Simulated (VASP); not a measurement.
# GeSe in VASP: notebook

GeSe is run at these levels: PBE; tasks: single point.

Program: VASP 6.6.1. These are calculated values, not measurements. Logs are shortened: lines on timing, memory, paths and dates and some standing lists are left out, and cuts for length are marked.

## 1. The cell of the first run

The cell holds a slab with vacuum, 4 atoms: a = 4.680 Å, b = 3.767 Å, c = 28.590 Å, α = 90.00°, β = 90.00°, γ = 90.00°.

## 2. Single point, PBE (uniaxial x strain -1.0%)

INCAR reads:

```
SYSTEM = GeSe
PREC = Accurate
ENCUT = 410
EDIFF = 1E-6
ISMEAR = -1
SIGMA = 0.02
LREAL = .FALSE.
LASPH = .TRUE.
NELM = 120
ALGO = Normal
ISIF = 2
LWAVE = .FALSE.
LCHARG = .FALSE.
LDIPOL = .TRUE.
IDIPOL = 3
DIPOL = 0.5 0.5 0.332
GGA = PE
NBANDS = 28
GGA_COMPAT = .FALSE.
NELMDL = -8
```

KPOINTS reads:

```
regular mesh
0
G
  6 8 1
  0 0 0
```

POSCAR reads:

```
GeSe
1.0
    4.6797259762      0.0000000000      0.0000000000
    0.0000000000      3.7666806708      0.0000000000
    0.0000000000      0.0000000000     28.5898018004
Ge Se
2 2
Direct
    0.1154218403      0.0000000000      0.3777358972
    0.6154218403      0.5000000000      0.2868367407
    0.4845781597      0.5000000000      0.3727271111
   -0.0154218403      0.0000000000      0.2918455268
```

Potentials or basis: VASP PAW PBE potentials, release 64 (Ge_d, Se).

The run is started by

```console
cat potpaw_PBE.64/Ge_d/POTCAR potpaw_PBE.64/Se/POTCAR > POTCAR
mpirun -np 1 vasp_std > vasp.out
```

OUTCAR:

```text
SYSTEM = GeSe
   PREC = Accurate
   ENCUT = 410
   EDIFF = 1E-6
   ISMEAR = -1
   LREAL = .FALSE.
   LASPH = .TRUE.
   NELM = 120
   ISIF = 2
   GGA = PE
   NELMDL = -8

 ion  position               nearest neighbor table
   1  0.115  0.000  0.378-   4 2.53   3 2.56   3 2.56
   2  0.615  0.500  0.287-   3 2.53   4 2.56   4 2.56
   3  0.485  0.500  0.373-   2 2.53   1 2.56   1 2.56
   4  0.985  0.000  0.292-   1 2.53   2 2.56   2 2.56

  LATTYP: Found a simple orthorhombic cell.
 ALAT       =     3.7666806708
 B/A-ratio  =     1.2424005073
 C/A-ratio  =     7.5901846477

  Lattice vectors:

 A1 = (   0.0000000000,  -3.7666806708,   0.0000000000)
 A2 = (   4.6797259762,   0.0000000000,   0.0000000000)
 A3 = (   0.0000000000,   0.0000000000,  28.5898018004)

Analysis of symmetry for initial positions (statically):
=====================================================================
 Subroutine PRICEL returns:
 Original cell was already a primitive cell.

 Routine SETGRP: Setting up the symmetry group for a
 simple orthorhombic supercell.

 Subroutine GETGRP returns: Found  4 space group operations
 (whereof  2 operations were pure point group operations)
 out of a pool of  8 trial point group operations.

The static configuration has the point symmetry C_1h.
 The point group associated with its full space group is C_2v.

Analysis of symmetry for dynamics (positions and initial velocities):
=====================================================================
 Subroutine PRICEL returns:
 Original cell was already a primitive cell.

 Routine SETGRP: Setting up the symmetry group for a
 simple orthorhombic supercell.

 Subroutine GETGRP returns: Found  4 space group operations
 (whereof  2 operations were pure point group operations)
 out of a pool of  8 trial point group operations.

The dynamic configuration has the point symmetry C_1h.
 The point group associated with its full space group is C_2v.

 Subroutine INISYM returns: Found  4 space group operations
 (whereof  2 operations are pure point group operations),
 and found     1 'primitive' translations

----------------------------------------------------------------------------------------

                                     Primitive cell

  volume of cell :     503.9534

  direct lattice vectors                    reciprocal lattice vectors
     4.679725976  0.000000000  0.000000000     0.213687726  0.000000000  0.000000000
     0.000000000  3.766680671  0.000000000     0.000000000  0.265485739  0.000000000
     0.000000000  0.000000000 28.589801800     0.000000000  0.000000000  0.034977507

  length of vectors
     4.679725976  3.766680671 28.589801800     0.213687726  0.265485739  0.034977507

  position of ions in fractional coordinates (direct lattice)
     0.115421840  0.000000000  0.377735897
     0.615421840  0.500000000  0.286836741
     0.484578160  0.500000000  0.372727111
     0.984578160  0.000000000  0.291845527

  ion indices of the primitive-cell ions
   primitive index   ion index
                 1           1
                 2           2
                 3           3
                 4           4

----------------------------------------------------------------------------------------

 KPOINTS: regular mesh

Automatic generation of k-mesh.
 Grid dimensions read from file:
 generate k-points for:    6    8    1

 Generating k-lattice:

  Cartesian coordinates                     Fractional coordinates (reciprocal lattice)
     0.035614621  0.000000000  0.000000000     0.166666667  0.000000000  0.000000000
     0.000000000  0.033185717  0.000000000     0.000000000  0.125000000  0.000000000
     0.000000000  0.000000000  0.034977507     0.000000000  0.000000000  1.000000000

  Length of vectors
     0.035614621  0.033185717  0.034977507

  Shift w.r.t. Gamma in fractional coordinates (k-lattice)
     0.000000000  0.000000000  0.000000000

 Subroutine IBZKPT returns following result:
 ===========================================

 Found     20 irreducible k-points:

 Following reciprocal coordinates:
            Coordinates               Weight
  0.000000  0.000000  0.000000      1.000000
  0.166667  0.000000  0.000000      2.000000
  0.333333  0.000000  0.000000      2.000000
  0.500000  0.000000  0.000000      1.000000
  0.000000  0.125000  0.000000      2.000000
  0.166667  0.125000  0.000000      4.000000
[... 12 lines left out ...]
  0.333333  0.500000  0.000000      2.000000
  0.500000  0.500000  0.000000      1.000000
   k-points           NKPTS =     20   k-points in BZ     NKDIM =     20   number of bands    NBANDS=     28
   number of dos      NEDOS =    301   number of ions     NIONS =      4
   total plane-waves  NPLWV = 172032
   dimension x,y,z NGX =    32 NGY =   28 NGZ =  192
   dimension x,y,z NGXF=    64 NGYF=   56 NGZF=  384
   ions per type =               2   2
   NGX,Y,Z   is equivalent  to a cutoff of  11.37, 12.36, 11.16 a.u.
   NGXF,Y,Z  is equivalent  to a cutoff of  22.74, 24.72, 22.33 a.u.
 SYSTEM =  GeSe
   PREC   = accura    normal or accurate (medium, high low for compatibility)
   ISTART =      0    job   : 0-new  1-cont  2-samecut
   ICHARG =      2    charge: 1-file 2-atom 10-const
   ISPIN  =      1    spin polarized calculation?
   LNONCOLLINEAR =      F non collinear calculations
   LSORBIT =      F    spin-orbit coupling
   LASPH  =      T    aspherical Exc in radial PAW
   ENCUT  =  410.0 eV  30.13 Ry    5.49 a.u.   7.73  6.22 47.20*2*pi/ulx,y,z
   NELM   =    120;   NELMIN=  2; NELMDL= -8     # of ELM steps
   EDIFF  = 0.1E-05   stopping-criterion for ELM
   LREAL  =      F    real-space projection
   EDIFFG = 0.1E-04   stopping-criterion for IOM
   NSW    =      0    number of steps for IOM
   IBRION =     -1    ionic relax: 0-MD 1-quasi-New 2-CG
   NFREE  =      0    steps in history (QN), initial steepest desc. (CG)
   ISIF   =      2    stress and relaxation
   ISYM   =      2    0-nonsym 1-usesym 2-fastsym
   POTIM  = 0.5000    time-step for ionic-motion
   TEBEG  =    0.0;   TEEND  =   0.0 temperature during run
   PSTRESS=    0.0 pullay stress
   NELECT =      40.0000    total number of electrons
   NUPDOWN=      -1.0000    fix difference up-down
   EMIN   =  10.00;   EMAX   =-10.00  energy-range for DOS
   EFERMI =   0.00;   METHOD = LEGACY
   ISMEAR =    -1;   SIGMA  =   0.02  broadening in eV -4-tet -1-fermi 0-gaus
   EFERMI_NEDOS =   21; number of points for ismear=-14 and -15
   IALGO  =     38    algorithm
   IMIX   =      4    mixing-type and parameters
     AMIX     =   0.40;   BMIX     =  1.00
     AMIX_MAG =   1.60;   BMIX_MAG =  1.00
  volume/ion in A,a.u.               =     125.99       850.21
  Fermi-wavevector in a.u.,A,eV,Ry     =   0.703555  1.329526  6.734742  0.494990
  Thomas-Fermi vector in A             =   1.788558
   LORBIT       =      0    0 simple, 1 ext, 2 COOP (PROOUT), +10 PAW based schemes
   GGA     = PE    functional components
   LHFCALC =     F    Hartree Fock is set to
   AEXX    =    0.0000 exact exchange contribution
   IVDW    =     0    specifies the selected vdW correction
   LEPSILON=     F    determine dielectric tensor
   LRPA    =     F    only Hartree local field effects (RPA)
 non-spin polarized calculation
  energy-cutoff  :      410.00
  volume of cell :      503.95
 maximum number of plane-waves:      9576
 NGX is ok and might be reduce to    32
   NGX = 15   NGY = 13   NGZ = 95

 dipolmoment           0.000000      0.000000     -0.000091 electrons x Angstroem

 number of electron      40.0000008 magnetization

 dipolmoment           0.000000      0.000000      0.000001 electrons x Angstroem

 Free energy of the ion-electron system (eV)
  ---------------------------------------------------
  ext. energy  EPLUGINS =         0.00000000
  ---------------------------------------------------
  free energy    TOTEN  =       -16.77978439 eV

  energy without entropy =      -16.77978439  energy(sigma->0) =      -16.77978439

 E-fermi :  -2.8052     XC(G=0):  -2.2549

 val. band max:       -3.2790054851   @ k =   0.3333   0.0000   0.0000
 cond. band min:      -1.7585841587   @ k =   0.0000   0.3750   0.0000
 fundamental gap:      1.5204213264
 Fermi energy:        -2.8052007775

 k-point     1 :       0.0000    0.0000    0.0000
  band No.  band energies     occupation
      1     -27.4795      2.00000
      2     -27.4754      2.00000
      3     -27.4741      2.00000
      4     -27.4731      2.00000
      5     -27.4419      2.00000
      6     -27.4348      2.00000
[... 20 lines left out ...]
     27       1.7208      0.00000
     28       2.1944      0.00000

 k-point     2 :       0.1667    0.0000    0.0000
  band No.  band energies     occupation
      1     -27.4791      2.00000
      2     -27.4754      2.00000
      3     -27.4744      2.00000
      4     -27.4734      2.00000
      5     -27.4412      2.00000
      6     -27.4351      2.00000
[... 20 lines left out ...]
     27       1.8883      0.00000
     28       2.0025      0.00000

 k-point     3 :       0.3333    0.0000    0.0000
  band No.  band energies     occupation
      1     -27.4780      2.00000
      2     -27.4753      2.00000
      3     -27.4752      2.00000
      4     -27.4741      2.00000
      5     -27.4394      2.00000
      6     -27.4359      2.00000
[... 20 lines left out ...]
     27       2.0151      0.00000
     28       2.3280      0.00000

 k-point     4 :       0.5000    0.0000    0.0000
  band No.  band energies     occupation
      1     -27.4767      2.00000
      2     -27.4767      2.00000
      3     -27.4748      2.00000
      4     -27.4748      2.00000
      5     -27.4376      2.00000
      6     -27.4376      2.00000
[... 454 lines left out ...]
     27       3.2844      0.00000
     28       3.2844      0.00000

 k-point    19 :       0.3333    0.5000    0.0000
  band No.  band energies     occupation
      1     -27.4818      2.00000
      2     -27.4818      2.00000
      3     -27.4675      2.00000
      4     -27.4675      2.00000
      5     -27.4376      2.00000
      6     -27.4376      2.00000
[... 20 lines left out ...]
     27       3.0659      0.00000
     28       3.0659      0.00000

 k-point    20 :       0.5000    0.5000    0.0000
  band No.  band energies     occupation
      1     -27.4820      2.00000
      2     -27.4820      2.00000
      3     -27.4675      2.00000
      4     -27.4675      2.00000
      5     -27.4375      2.00000
      6     -27.4375      2.00000
[... 20 lines left out ...]
     27       3.4757      0.00000
     28       3.4757      0.00000

------------------------ aborting loop because EDIFF is reached ----------------------------------------

 vacuum level on the upper side and lower side of the slab       (xc-potential included)        -0.007        -0.006

  FORCE on cell =-STRESS in cart. coord.  units (eV):
  Direction    XX          YY          ZZ          XY          YZ          ZX
  --------------------------------------------------------------------------------------
  -------------------------------------------------------------------------------------
  Total        0.8631467      1.1987511      0.8646533      0.0000000      0.0000000      0.0000000
  in kB        2.7441310      3.8110902      2.7489209      0.0000000      0.0000000      0.0000000
  external PRESSURE =       3.1013807 kB  Pullay stress =       0.0000000 kB

 VOLUME and BASIS-vectors are now :
 -----------------------------------------------------------------------------
  energy-cutoff  :      410.00
  volume of cell :      503.95
      direct lattice vectors                 reciprocal lattice vectors
     4.679725976  0.000000000  0.000000000     0.213687726  0.000000000  0.000000000
     0.000000000  3.766680671  0.000000000     0.000000000  0.265485739  0.000000000
     0.000000000  0.000000000 28.589801800     0.000000000  0.000000000  0.034977507

 POSITION                                       TOTAL-FORCE (eV/Angst)
 -----------------------------------------------------------------------------------
      0.54014      0.00000     10.79939        -0.210420      0.000000      0.188088
      2.88001      1.88334      8.20061        -0.210420      0.000000     -0.188088
      2.26769      1.88334     10.65619         0.210420      0.000000      0.216747
      4.60756      0.00000      8.34381         0.210420      0.000000     -0.216747
 -----------------------------------------------------------------------------------
    total drift:                               -0.000180      0.000000     -0.000141

  FREE ENERGIE OF THE ION-ELECTRON SYSTEM (eV)
  ---------------------------------------------------
  free  energy   TOTEN  =       -16.7797843850 eV

  energy  without entropy=      -16.7797843850  energy(sigma->0) =      -16.77978439

 vacuum level on the upper side and lower side of the slab         1.625         1.625
```

Run time: 7.9 min. Hardware: 1 thread of Intel Xeon Platinum 8488C (Sapphire Rapids), shared host; peak memory 0.52 GiB.

What came out:

```
Free energy            : -16.7798 eV
Largest force          : 0.302 eV/Å
Band gap on the k mesh : 1.52 eV, indirect (least direct gap 1.69 eV)
```

Forces in eV/Å, atoms in the order of the input:
```
Ge  -0.210  0.000  0.188
Ge  -0.210  0.000 -0.188
Se   0.210  0.000  0.217
Se   0.210  0.000 -0.217
```

Levels at points of the mesh, in eV from the valence-band top:
| k point | band 16 | band 17 | band 18 | band 19 | band 20 | band 21 | band 22 | band 23 | band 24 | band 25 |
| --- | --- | --- | --- | --- | --- | --- | --- | --- | --- | --- |
| (0.00, 0.00, 0.00) | -3.30 | -2.53 | -1.42 | -1.21 | -0.06 | 1.63 | 2.80 | 3.28 | 4.11 | 4.43 |
| (0.50, 0.00, 0.00) | -2.39 | -1.68 | -1.68 | -0.32 | -0.32 | 2.05 | 2.05 | 3.42 | 3.42 | 3.61 |
| (0.00, 0.50, 0.00) | -3.06 | -2.10 | -2.10 | -1.08 | -1.08 | 1.68 | 1.68 | 2.53 | 2.53 | 3.64 |
| (0.50, 0.50, 0.00) | -4.11 | -3.44 | -3.44 | -1.12 | -1.12 | 3.26 | 3.26 | 4.66 | 4.66 | 6.01 |

Caveat: the cell differs from its parent crystal (uniaxial x strain -1.0%).

[end of part 1 of 2]
